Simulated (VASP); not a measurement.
# Si15GeC15 (a cell with a defect) in VASP: further runs, part 2 of 3

VASP 6.6.1. Earlier steps stand in the parts before.

## (3) Single point, PBE

The input, INCAR:

```
  PREC = Accurate
  ENCUT = 520
  EDIFF = 1E-6
  ISMEAR = -1
  SIGMA = 0.01
  LREAL = Auto
  LASPH = True
  NELM = 120
  ALGO = Normal
  ISIF = 2
  LWAVE = False
  LCHARG = True
  GGA = PE
  LELF = True
  LVHAR = True
  NBANDS = 88
  GGA_COMPAT = False
```

The input, KPOINTS:

```
Automatic mesh
0
Gamma
  1 1 1
  0.25 0.25 0.25
```

The input, POSCAR:

```
Si15GeC15
1.0
   -4.3797050000      4.3797050000     -4.3797050000
    4.3797050000      4.3797050000      4.3797050000
    4.3797050000     -4.3797050000     -4.3797050000
Si Ge C
15 1 15
Direct
   -0.0315798187     -0.0013576523      0.7464419489
    0.0011706750      0.2500252383      0.4978971831
   -0.0032050320      0.4951485449      0.2485509103
    0.0246308676      0.7670597854      0.0254500281
    0.2472215555     -0.0003577728      0.5109516417
    0.2477630107      0.4951685230     -0.0023949790
    0.2454690544      0.7493939770      0.7514391258
    0.5101629925     -0.0003581648      0.2480065755
    0.4971057721      0.2499987797      0.0019454275
    0.5024110276      0.5052329980      0.7548960365
    0.4909488624      0.7399026648      0.4917605746
    0.7456595455     -0.0014437231     -0.0308557182
    0.7511732542      0.2597299826      0.7519670826
    0.7541477822      0.5052375648      0.5032341363
    0.7506447334      0.7493980995      0.2462882395
    0.2428242108      0.2134872356      0.2436115847
   -0.0048691695      0.2544671572      0.7452491869
    0.0004030716      0.5001761252      0.5004998220
    0.0024789900      0.7485244021      0.2584625485
    0.2372047434     -0.0008666581      0.7619909349
    0.2549323371      0.2516533091      0.5188450243
    0.2386608009      0.4864315360      0.2394646046
    0.2576378187      0.7485226598      0.0032872826
    0.4995679570      0.0005602588      0.5003580337
    0.5180417442      0.2516569937      0.2557177396
    0.4997167401      0.5001849643      0.0011902500
    0.4882936268      0.7444498348      0.7414096727
    0.7611962185     -0.0008567377      0.2380092240
    0.7444328978      0.2543946405     -0.0040999078
    0.7602749768      0.5217206410      0.7610772877
    0.7406400242      0.7444846882      0.4891251715
```

Potentials or basis: VASP PAW PBE potentials, release 64 (Si, Ge_d, C).

Started as:

```bash
$ cat potpaw_PBE.64/Si/POTCAR potpaw_PBE.64/Ge_d/POTCAR potpaw_PBE.64/C/POTCAR > POTCAR
$ mpirun -np 1 vasp_std > vasp.out
```

OUTCAR:

```text
PREC = Accurate
   ENCUT = 520
   EDIFF = 1E-6
   ISMEAR = -1
   LREAL = Auto
   LASPH = True
   NELM = 120
   ISIF = 2
   GGA = PE

 ion  position               nearest neighbor table
   1  0.968  0.999  0.746-  31 1.88  17 1.89  20 2.00  12 2.76  11 2.96  13 2.97  14 3.07   6 3.08
                             2 3.11  15 3.11
   2  0.001  0.250  0.498-  21 1.87  17 1.88  18 1.89  28 1.90   8 3.04   3 3.06   5 3.08   7 3.09
                             6 3.10  15 3.10  10 3.10   1 3.11  14 3.11  13 3.12
   3  0.997  0.495  0.249-  22 1.88  19 1.88  29 1.89  18 1.89  11 3.06   2 3.06   4 3.07  13 3.08
                            14 3.08  12 3.08   9 3.10  15 3.10   6 3.11   7 3.11   5 3.13
   4  0.025  0.767  0.025-  23 1.88  19 1.88  30 1.96  16 2.77   5 3.01   8 3.01  15 3.07   7 3.07
                             3 3.07   6 3.07  13 3.15
   5  0.247  1.000  0.511-  21 1.87  19 1.89  20 1.93  24 1.94  16 2.99   4 3.01   7 3.04   9 3.04
                             2 3.08  15 3.08  11 3.12  13 3.12   3 3.13  10 3.13
   6  0.248  0.495  0.998-  22 1.88  23 1.88  17 1.89  26 1.89  11 3.06   9 3.06   4 3.07  13 3.08
                            10 3.08   1 3.08   2 3.10   7 3.10   3 3.11  15 3.11   8 3.13
   7  0.245  0.749  0.751-  27 1.88  23 1.88  18 1.88  20 1.89   5 3.04  14 3.04   4 3.07   8 3.08
                             2 3.09   6 3.10   9 3.10  10 3.10  12 3.11   3 3.11  11 3.13
   8  0.510  1.000  0.248-  25 1.87  23 1.89  28 1.93  24 1.94  16 2.99   4 3.01  15 3.04   2 3.04
                             9 3.08   7 3.08  11 3.12  13 3.12   6 3.13  14 3.13
   9  0.497  0.250  0.002-  25 1.87  29 1.88  26 1.89  20 1.90   5 3.04   6 3.06   8 3.08  15 3.09
                             3 3.10   7 3.10  14 3.11  12 3.11  10 3.11  13 3.12
  10  0.502  0.505  0.755-  21 1.87  27 1.89  26 1.89  30 1.90  15 3.04  13 3.06  12 3.06   6 3.08
                            11 3.09   7 3.10   2 3.10   9 3.11  14 3.12   5 3.13
  11  0.491  0.740  0.492-  27 1.89  31 1.89  22 1.92  24 1.93  12 2.96   1 2.96   3 3.06   6 3.06
                            10 3.09  14 3.09   5 3.12   8 3.12   7 3.13  15 3.13
  12  0.746  0.999  0.969-  27 1.88  29 1.89  28 2.00   1 2.76  11 2.96  13 2.97  10 3.06   3 3.08
                             9 3.11   7 3.11
  13  0.751  0.260  0.752-  17 1.88  29 1.88  24 1.93  30 1.94   1 2.97  12 2.97  14 3.06  10 3.06
                             3 3.08   6 3.08   9 3.12   2 3.12   5 3.12   8 3.12   4 3.15
  14  0.754  0.505  0.503-  25 1.87  31 1.89  18 1.89  30 1.90   7 3.04  13 3.06   1 3.07   3 3.08
                            11 3.09  15 3.10   9 3.11   2 3.11  10 3.12   8 3.13
  15  0.751  0.749  0.246-  31 1.88  19 1.88  26 1.88  28 1.89   8 3.04  10 3.04   4 3.07   5 3.08
                             9 3.09   3 3.10   2 3.10  14 3.10   1 3.11   6 3.11  11 3.13
  16  0.243  0.213  0.244-  25 1.98  21 1.98  22 2.09   4 2.77   8 2.99   5 2.99
  17  0.995  0.254  0.745-  13 1.88   2 1.88   1 1.89   6 1.89
  18  0.000  0.500  0.500-   7 1.88  14 1.89   3 1.89   2 1.89
  19  0.002  0.749  0.258-   4 1.88   3 1.88  15 1.88   5 1.89
  20  0.237  0.999  0.762-   7 1.89   9 1.90   5 1.93   1 2.00
  21  0.255  0.252  0.519-  10 1.87   5 1.87   2 1.87  16 1.98
  22  0.239  0.486  0.239-   3 1.88   6 1.88  11 1.92  16 2.09
  23  0.258  0.749  0.003-   4 1.88   6 1.88   7 1.88   8 1.89
  24  0.500  0.001  0.500-  13 1.93  11 1.93   5 1.94   8 1.94
  25  0.518  0.252  0.256-  14 1.87   8 1.87   9 1.87  16 1.98
  26  0.500  0.500  0.001-  15 1.88  10 1.89   6 1.89   9 1.89
  27  0.488  0.744  0.741-  12 1.88   7 1.88  10 1.89  11 1.89
  28  0.761  0.999  0.238-  15 1.89   2 1.90   8 1.93  12 2.00
  29  0.744  0.254  0.996-   9 1.88  13 1.88  12 1.89   3 1.89
  30  0.760  0.522  0.761-  14 1.90  10 1.90  13 1.94   4 1.96
  31  0.741  0.744  0.489-   1 1.88  15 1.88  14 1.89  11 1.89

  LATTYP: Found a body centered cubic cell.
 ALAT       =     8.7594100000

  Lattice vectors:

 A1 = (  -4.3797050000,   4.3797050000,  -4.3797050000)
 A2 = (   4.3797050000,   4.3797050000,   4.3797050000)
 A3 = (   4.3797050000,  -4.3797050000,  -4.3797050000)
[... 150 lines left out ...]
   NGXF,Y,Z  is equivalent  to a cutoff of  24.55, 24.55, 24.55 a.u.
 SYSTEM =  unknown system
   PREC   = accura    normal or accurate (medium, high low for compatibility)
   ISTART =      0    job   : 0-new  1-cont  2-samecut
   ICHARG =      2    charge: 1-file 2-atom 10-const
   ISPIN  =      1    spin polarized calculation?
   LNONCOLLINEAR =      F non collinear calculations
   LSORBIT =      F    spin-orbit coupling
   LASPH  =      T    aspherical Exc in radial PAW
   ENCUT  =  520.0 eV  38.22 Ry    6.18 a.u.  14.10 14.10 14.10*2*pi/ulx,y,z
   NELM   =    120;   NELMIN=  2; NELMDL= -5     # of ELM steps
   EDIFF  = 0.1E-05   stopping-criterion for ELM
   LREAL  =      T    real-space projection
   EDIFFG = 0.1E-04   stopping-criterion for IOM
   NSW    =      0    number of steps for IOM
   IBRION =     -1    ionic relax: 0-MD 1-quasi-New 2-CG
   NFREE  =      0    steps in history (QN), initial steepest desc. (CG)
   ISIF   =      2    stress and relaxation
   ISYM   =      2    0-nonsym 1-usesym 2-fastsym
   POTIM  = 0.5000    time-step for ionic-motion
   TEBEG  =    0.0;   TEEND  =   0.0 temperature during run
   PSTRESS=    0.0 pullay stress
   NELECT =     134.0000    total number of electrons
   NUPDOWN=      -1.0000    fix difference up-down
   EMIN   =  10.00;   EMAX   =-10.00  energy-range for DOS
   EFERMI =   0.00;   METHOD = LEGACY
   ISMEAR =    -1;   SIGMA  =   0.01  broadening in eV -4-tet -1-fermi 0-gaus
   EFERMI_NEDOS =   21; number of points for ismear=-14 and -15
   IALGO  =     38    algorithm
   IMIX   =      4    mixing-type and parameters
     AMIX     =   0.40;   BMIX     =  1.00
     AMIX_MAG =   1.60;   BMIX_MAG =  1.00
  volume/ion in A,a.u.               =      10.84        73.15
  Fermi-wavevector in a.u.,A,eV,Ry     =   1.204976  2.277074 19.755198  1.451966
  Thomas-Fermi vector in A             =   2.340685
   LORBIT       =      0    0 simple, 1 ext, 2 COOP (PROOUT), +10 PAW based schemes
   GGA     = PE    functional components
   LHFCALC =     F    Hartree Fock is set to
   AEXX    =    0.0000 exact exchange contribution
   IVDW    =     0    specifies the selected vdW correction
   LEPSILON=     F    determine dielectric tensor
   LRPA    =     F    only Hartree local field effects (RPA)
 non-spin polarized calculation
  energy-cutoff  :      520.00
  volume of cell :      336.04
 maximum number of plane-waves:      9024
 NGX is ok and might be reduce to    56
   NGX = 29   NGY = 29   NGZ = 29

 number of electron     133.9999998 magnetization

 Free energy of the ion-electron system (eV)
  ---------------------------------------------------
  ext. energy  EPLUGINS =         0.00000000
  ---------------------------------------------------
  free energy    TOTEN  =      -224.17283532 eV

  energy without entropy =     -224.17283532  energy(sigma->0) =     -224.17283532

 E-fermi :   9.2816     XC(G=0): -11.2576

 val. band max:        9.0130499557   @ k =   0.2500   0.2500   0.2500
 cond. band min:      10.1875729114   @ k =   0.2500   0.2500   0.2500
 fundamental gap:      1.1745229557
 Fermi energy:         9.2816384128

 k-point     1 :       0.2500    0.2500    0.2500
  band No.  band energies     occupation
      1     -15.8126      2.00000
      2     -15.7628      2.00000
      3     -15.7616      2.00000
      4     -15.7346      2.00000
      5     -15.7018      2.00000
      6      -6.3564      2.00000
[... 71 lines left out ...]
     78      11.9640      0.00000
     79      11.9930      0.00000
 [bands above 79 left out]

------------------------ aborting loop because EDIFF is reached ----------------------------------------

  FORCE on cell =-STRESS in cart. coord.  units (eV):
  Direction    XX          YY          ZZ          XY          YZ          ZX
  --------------------------------------------------------------------------------------
  -------------------------------------------------------------------------------------
  Total       -4.2421684     -4.2328254     14.1271218     -0.3596218      0.1249557      0.1204459
  in kB      -20.2257165    -20.1811711     67.3549786     -1.7145967      0.5957609      0.5742595
  external PRESSURE =       8.9826970 kB  Pullay stress =       0.0000000 kB

 VOLUME and BASIS-vectors are now :
 -----------------------------------------------------------------------------
  energy-cutoff  :      520.00
  volume of cell :      336.04
      direct lattice vectors                 reciprocal lattice vectors
    -4.379705000  4.379705000 -4.379705000     0.000000000  0.114162940 -0.114162940
     4.379705000  4.379705000  4.379705000     0.114162940  0.114162940  0.000000000
     4.379705000 -4.379705000 -4.379705000     0.114162940  0.000000000 -0.114162940

 POSITION                                       TOTAL-FORCE (eV/Angst)
 -----------------------------------------------------------------------------------
      3.40156      5.34596     -3.13683        -0.009551      0.009775      0.005763
      3.27055     -1.08048     -1.09073         0.004138     -0.003266     -0.007296
     -1.10848      5.44569     -3.28564        -0.005831      0.008590      0.004339
      3.36308      3.35591      3.14016         0.010725      0.011243     -0.012215
      5.53320      3.22308      1.05756        -0.002701      0.002608      0.000080
      5.45278     -1.11539     -3.28565         0.004028     -0.003157      0.002098
[... 23 lines left out ...]
      2.28850      2.28147     -4.37809        -0.000144     -0.001332      0.006581
      2.15906      4.36218     -2.12539        -0.002800     -0.006383      0.002454
 -----------------------------------------------------------------------------------
    total drift:                                0.018750      0.003011      0.017051

  FREE ENERGIE OF THE ION-ELECTRON SYSTEM (eV)
  ---------------------------------------------------
  free  energy   TOTEN  =      -224.1728353169 eV

  energy  without entropy=     -224.1728353169  energy(sigma->0) =     -224.17283532
```

It took 2.3 min on 1 thread of Intel Xeon 8481C, shared host; peak memory 0.41 GiB.

Results:

* Free energy: -224.1728 eV
* Pressure: 0.9 GPa
* Largest force: 0.020 eV/Å
* Band gap on the k mesh: 1.17 eV

Forces in eV/Å, atoms in the order of the input:
```
Si  -0.010  0.010  0.006
Si   0.004 -0.003 -0.007
Si  -0.006  0.009  0.004
Si   0.011  0.011 -0.012
Si  -0.003  0.003  0.000
Si   0.004 -0.003  0.002
Si  -0.004  0.000 -0.009
Si   0.002 -0.003  0.002
Si   0.002  0.005 -0.007
Si  -0.003 -0.003  0.002
Si  -0.006  0.001 -0.001
Si   0.017 -0.007  0.005
Si   0.002  0.003 -0.008
Si  -0.003 -0.003  0.011
Si   0.000 -0.005 -0.005
Ge  -0.004 -0.005 -0.018
C    0.005 -0.003  0.004
C    0.006 -0.001 -0.007
C    0.000 -0.004  0.000
C    0.000 -0.002 -0.007
C    0.000  0.000  0.013
C    0.000  0.003  0.016
C   -0.007  0.006  0.000
C    0.005 -0.005  0.006
C   -0.005  0.005  0.011
C    0.007 -0.005 -0.005
C   -0.004 -0.002  0.001
C   -0.008 -0.001 -0.007
C    0.000  0.009  0.003
C    0.000 -0.001  0.007
C   -0.003 -0.006  0.002
```

Levels at points of the mesh, in eV from the valence-band top:
| k point | band 64 | band 65 | band 66 | band 67 | band 68 | band 69 | band 70 | band 71 |
| --- | --- | --- | --- | --- | --- | --- | --- | --- |
| (0.25, 0.25, 0.25) | -1.81 | -1.76 | -1.69 | 0.00 | 1.17 | 1.37 | 2.15 | 2.32 |

Caveat: the k points lie up to 1.01 Å⁻¹ apart, too coarse for converged energies, forces and pressures.

[end of part 2 of 3]
